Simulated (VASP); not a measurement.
# Sr (Pm-3m) in VASP: a series of runs, part 2 of 2

VASP 6.6.1.

### Step 4. Single point, r2SCAN

This run uses another cell than the first one, of 21.76 Å³/atom.

Contents of POSCAR:

```
Sr
1.0
    2.7916954744      0.0000000000      0.0000000000
    0.0000000000      2.7916954744      0.0000000000
    0.0000000000      0.0000000000      2.7916954744
Sr
1
Direct
    0.0000000000      0.0000000000      0.0000000000
```

Contents of INCAR.step1:

```
PREC     = Accurate       # precision mode
ENCUT    = 550            # plane-wave cutoff, eV
ISMEAR   = 0              # smearing method
SIGMA    = 0.05           # smearing width, eV
LREAL    = F              # projectors in reciprocal space
LASPH    = T              # aspherical terms in the spheres
NELM     = 120            # most SCF steps
NBANDS   = 11             # bands
GGA      = PE             # functional
ALGO     = Normal         # electronic algorithm
EDIFF    = 1E-5           # SCF threshold, eV
LWAVE    = T              # write WAVECAR
LCHARG   = F              # write CHGCAR
GGA_COMPAT= F
```

Contents of INCAR.step2:

```
PREC     = Accurate       # precision mode
ENCUT    = 550            # plane-wave cutoff, eV
EDIFF    = 1E-6           # SCF threshold, eV
ISMEAR   = 0              # smearing method
SIGMA    = 0.05           # smearing width, eV
LREAL    = F              # projectors in reciprocal space
LASPH    = T              # aspherical terms in the spheres
NELM     = 120            # most SCF steps
ALGO     = Normal         # electronic algorithm
ISIF     = 2              # what is computed and relaxed
LWAVE    = F              # write WAVECAR
LCHARG   = F              # write CHGCAR
METAGGA  = R2SCAN         # meta-GGA
LMIXTAU  = T            
NBANDS   = 11             # bands
ISTART   = 1            
GGA_COMPAT= F
```

Contents of KPOINTS:

```
regular mesh
0
Gamma
  5 5 5
```

Potentials or basis: VASP PAW PBE potentials, release 64 (Sr_sv).

Command:

```console
$ cat potpaw_PBE.64/Sr_sv/POTCAR > POTCAR
$ cp INCAR.step1 INCAR
$ mpirun -np 1 vasp_std > vasp.out
$ cp INCAR.step2 INCAR
$ mpirun -np 1 vasp_std > vasp.out
```

OUTCAR:

```text
PREC = Accurate
   ENCUT = 550
   EDIFF = 1E-6
   ISMEAR = 0
   LREAL = F
   LASPH = T
   NELM = 120
   ISIF = 2
   METAGGA = R2SCAN
   ISTART = 1

 ion  position               nearest neighbor table
   1  0.000  0.000  0.000-

  LATTYP: Found a simple cubic cell.
 ALAT       =     2.7916954744

  Lattice vectors:

 A1 = (   2.7916954744,   0.0000000000,   0.0000000000)
 A2 = (   0.0000000000,   2.7916954744,   0.0000000000)
 A3 = (   0.0000000000,   0.0000000000,   2.7916954744)

Analysis of symmetry for initial positions (statically):
=====================================================================
 Subroutine PRICEL returns:
 Original cell was already a primitive cell.

 Routine SETGRP: Setting up the symmetry group for a
 simple cubic supercell.

 Subroutine GETGRP returns: Found 48 space group operations
 (whereof 48 operations were pure point group operations)
 out of a pool of 48 trial point group operations.

The static configuration has the point symmetry O_h .

Analysis of symmetry for dynamics (positions and initial velocities):
=====================================================================
 Subroutine PRICEL returns:
 Original cell was already a primitive cell.

 Routine SETGRP: Setting up the symmetry group for a
 simple cubic supercell.

 Subroutine GETGRP returns: Found 48 space group operations
 (whereof 48 operations were pure point group operations)
 out of a pool of 48 trial point group operations.

The dynamic configuration has the point symmetry O_h .

 Subroutine INISYM returns: Found 48 space group operations
 (whereof 48 operations are pure point group operations),
 and found     1 'primitive' translations

----------------------------------------------------------------------------------------

                                     Primitive cell

  volume of cell :      21.7573

  direct lattice vectors                    reciprocal lattice vectors
     2.791695474  0.000000000  0.000000000     0.358205259  0.000000000  0.000000000
     0.000000000  2.791695474  0.000000000     0.000000000  0.358205259  0.000000000
     0.000000000  0.000000000  2.791695474     0.000000000  0.000000000  0.358205259

  length of vectors
     2.791695474  2.791695474  2.791695474     0.358205259  0.358205259  0.358205259

  position of ions in fractional coordinates (direct lattice)
     0.000000000  0.000000000  0.000000000

  ion indices of the primitive-cell ions
   primitive index   ion index
                 1           1

----------------------------------------------------------------------------------------

 KPOINTS: regular mesh

Automatic generation of k-mesh.
 Grid dimensions read from file:
 generate k-points for:    5    5    5

 Generating k-lattice:

  Cartesian coordinates                     Fractional coordinates (reciprocal lattice)
     0.071641052  0.000000000  0.000000000     0.200000000  0.000000000  0.000000000
     0.000000000  0.071641052  0.000000000     0.000000000  0.200000000  0.000000000
     0.000000000  0.000000000  0.071641052     0.000000000  0.000000000  0.200000000

  Length of vectors
     0.071641052  0.071641052  0.071641052

  Shift w.r.t. Gamma in fractional coordinates (k-lattice)
     0.000000000  0.000000000  0.000000000

 Subroutine IBZKPT returns following result:
 ===========================================

 Found     10 irreducible k-points:

 Following reciprocal coordinates:
            Coordinates               Weight
  0.000000  0.000000  0.000000      1.000000
  0.200000  0.000000  0.000000      6.000000
  0.400000  0.000000  0.000000      6.000000
  0.200000  0.200000  0.000000     12.000000
  0.400000  0.200000  0.000000     24.000000
  0.400000  0.400000  0.000000     12.000000
  0.200000  0.200000  0.200000      8.000000
  0.400000  0.200000  0.200000     24.000000
  0.400000  0.400000  0.200000     24.000000
  0.400000  0.400000  0.400000      8.000000
   k-points           NKPTS =     10   k-points in BZ     NKDIM =     10   number of bands    NBANDS=     11
   number of dos      NEDOS =    301   number of ions     NIONS =      1
   total plane-waves  NPLWV =  13824
   dimension x,y,z NGX =    24 NGY =   24 NGZ =   24
   dimension x,y,z NGXF=    48 NGYF=   48 NGZF=   48
   ions per type =               1
   NGX,Y,Z   is equivalent  to a cutoff of  14.29, 14.29, 14.29 a.u.
   NGXF,Y,Z  is equivalent  to a cutoff of  28.58, 28.58, 28.58 a.u.
 SYSTEM =  unknown system
   PREC   = accura    normal or accurate (medium, high low for compatibility)
   ISTART =      1    job   : 0-new  1-cont  2-samecut
   ICHARG =      0    charge: 1-file 2-atom 10-const
   ISPIN  =      1    spin polarized calculation?
   LNONCOLLINEAR =      F non collinear calculations
   LSORBIT =      F    spin-orbit coupling
   LASPH  =      T    aspherical Exc in radial PAW
   ENCUT  =  550.0 eV  40.42 Ry    6.36 a.u.   5.34  5.34  5.34*2*pi/ulx,y,z
   NELM   =    120;   NELMIN=  2; NELMDL=  0     # of ELM steps
   EDIFF  = 0.1E-05   stopping-criterion for ELM
   LREAL  =      F    real-space projection
   EDIFFG = 0.1E-04   stopping-criterion for IOM
   NSW    =      0    number of steps for IOM
   IBRION =     -1    ionic relax: 0-MD 1-quasi-New 2-CG
   NFREE  =      0    steps in history (QN), initial steepest desc. (CG)
   ISIF   =      2    stress and relaxation
   ISYM   =      2    0-nonsym 1-usesym 2-fastsym
   POTIM  = 0.5000    time-step for ionic-motion
   TEBEG  =    0.0;   TEEND  =   0.0 temperature during run
   PSTRESS=    0.0 pullay stress
   NELECT =      10.0000    total number of electrons
   NUPDOWN=      -1.0000    fix difference up-down
   EMIN   =  10.00;   EMAX   =-10.00  energy-range for DOS
   EFERMI =   0.00;   METHOD = LEGACY
   ISMEAR =     0;   SIGMA  =   0.05  broadening in eV -4-tet -1-fermi 0-gaus
   EFERMI_NEDOS =   21; number of points for ismear=-14 and -15
   IALGO  =     38    algorithm
   IMIX   =      4    mixing-type and parameters
     AMIX     =   0.40;   BMIX     =  1.00
     AMIX_MAG =   1.60;   BMIX_MAG =  1.00
  volume/ion in A,a.u.               =      21.76       146.83
  Fermi-wavevector in a.u.,A,eV,Ry     =   1.263398  2.387476 21.717266  1.596174
  Thomas-Fermi vector in A             =   2.396757
   LORBIT       =      0    0 simple, 1 ext, 2 COOP (PROOUT), +10 PAW based schemes
   METAGGA = R2SCAN    functional components
   LHFCALC =     F    Hartree Fock is set to
   AEXX    =    0.0000 exact exchange contribution
   IVDW    =     0    specifies the selected vdW correction
   LEPSILON=     F    determine dielectric tensor
   LRPA    =     F    only Hartree local field effects (RPA)
 non-spin polarized calculation
 Gauss-broadening in eV      SIGMA  =   0.05
  energy-cutoff  :      550.00
  volume of cell :       21.76
 maximum number of plane-waves:       655
 NGX is ok and might be reduce to    24

 number of electron      10.0000000 magnetization

 Free energy of the ion-electron system (eV)
  ---------------------------------------------------
  ext. energy  EPLUGINS =         0.00000000
  ---------------------------------------------------
  free energy    TOTEN  =       -12.63612353 eV

  energy without entropy =      -12.63228478  energy(sigma->0) =      -12.63420416

 E-fermi :   5.7159     XC(G=0): -11.5680

 val. band max:        5.6338380258   @ k =   0.4000   0.2000   0.0000
 cond. band min:       5.7257900811   @ k =   0.4000   0.4000   0.4000
 fundamental gap:      0.0919520554
 Fermi energy:         5.7159308855

 k-point     1 :       0.0000    0.0000    0.0000
  band No.  band energies     occupation
      1     -32.1716      2.00000
      2     -11.6183      2.00000
      3     -11.6183      2.00000
      4     -11.6183      2.00000
      5       2.5770      2.00000
      6       5.8659      0.00002
      7       5.8659      0.00002
      8      16.7884      0.00000
      9      16.7884      0.00000
     10      16.7884      0.00000
     11      22.4240      0.00000
[... 113 lines left out ...]
 k-point    10 :       0.4000    0.4000    0.4000
  band No.  band energies     occupation
      1     -30.6494      2.00000
      2     -13.7811      2.00000
      3     -13.7302      2.00000
      4     -13.7302      2.00000
      5       4.8106      2.00000
      6       5.7258      0.78035
      7       5.7258      0.78035
      8      13.9123      0.00000
      9      17.6089      0.00000
     10      17.6089      0.00000
     11      20.9592      0.00000

------------------------ aborting loop because EDIFF is reached ----------------------------------------

  FORCE on cell =-STRESS in cart. coord.  units (eV):
  Direction    XX          YY          ZZ          XY          YZ          ZX
  --------------------------------------------------------------------------------------
  -------------------------------------------------------------------------------------
  Total        5.5825465      5.5825465      5.5825465     -0.0000000     -0.0000000     -0.0000000
  in kB      411.0917907    411.0917907    411.0917907     -0.0000000     -0.0000000     -0.0000000
  external PRESSURE =     411.0917907 kB  Pullay stress =       0.0000000 kB

 VOLUME and BASIS-vectors are now :
 -----------------------------------------------------------------------------
  energy-cutoff  :      550.00
  volume of cell :       21.76
      direct lattice vectors                 reciprocal lattice vectors
     2.791695474  0.000000000  0.000000000     0.358205259  0.000000000  0.000000000
     0.000000000  2.791695474  0.000000000     0.000000000  0.358205259  0.000000000
     0.000000000  0.000000000  2.791695474     0.000000000  0.000000000  0.358205259

 POSITION                                       TOTAL-FORCE (eV/Angst)
 -----------------------------------------------------------------------------------
      0.00000      0.00000      0.00000         0.000000      0.000000      0.000000
 -----------------------------------------------------------------------------------
    total drift:                                0.000000      0.000000      0.000000

  FREE ENERGIE OF THE ION-ELECTRON SYSTEM (eV)
  ---------------------------------------------------
  free  energy   TOTEN  =       -12.6361235296 eV

  energy  without entropy=      -12.6322847833  energy(sigma->0) =      -12.63420416
```

Wall time 14 s (1 thread of Intel Xeon 8481C, shared host); peak memory 0.14 GiB.

Results:

```
Free energy            : -12.6361 eV
Pressure               : 41.1 GPa
Band gap on the k mesh : zero (bands 5 and 6 overlap by 0.16 eV)
```

Caveat: the k points lie up to 0.45 Å⁻¹ apart; the PAW data sets were made with another functional, which shifts forces and pressure a little.

The gap in the log of VASP goes by the Fermi energy; the results here count the filled bands.